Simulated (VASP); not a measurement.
Here is a VASP 6.6.1 calculation.

The input INCAR:

```
SYSTEM = Cr
PREC = Accurate
ENCUT = 600
EDIFF = 1E-7
ISMEAR = 0
SIGMA = 0.1
LREAL = .FALSE.
LASPH = .TRUE.
NELM = 100
ALGO = Normal
ISIF = 4
LWAVE = .FALSE.
LCHARG = .FALSE.
GGA = PE
IBRION = 2
NSW = 50
EDIFFG = -0.01
```

KPOINTS

```
regular mesh
0
G
  21 21 10
  0 0 0
```

The input POSCAR:

```
Cr
1.0
    2.4366012439      0.0000000000      0.0000000000
   -1.2183006220      2.1101585761      0.0000000000
    0.0000000000      0.0000000000      4.3563997462
Cr
2
Direct
    0.3333333333      0.6666666667      0.2500000000
    0.6666666667      0.3333333333      0.7500000000
```

Potentials or basis: VASP PAW PBE potentials, release 64 (Cr_pv).

Launch:

```bash
$ cat potpaw_PBE.64/Cr_pv/POTCAR > POTCAR
$ mpirun -np 1 vasp_std > vasp.out
```

Q: Predict the band gap on the k mesh.

A: Zero (band 12 reaches 12.26 eV, above the bottom of band 13 at 10.87 eV).

Final structure:
```xyz
2
Lattice="2.4392 0.0000 0.0000 -1.2196 2.1124 0.0000 0.0000 0.0000 4.3472" Properties=species:S:1:pos:R:3 pbc="T T T"
Cr    0.0000    1.4083    1.0868
Cr    1.2196    0.7041    3.2604
```

Caveat: the run has no spin polarisation. Spin polarisation is off, so any magnetic state and its effect on volume and gap are missing.

Run time: the PBE cell relaxation behind this (2 atoms in its input) took 2.2 min of wall time on one MPI rank of Intel Xeon Platinum 8259CL (Skylake/Cascade Lake). The host was shared with other jobs.
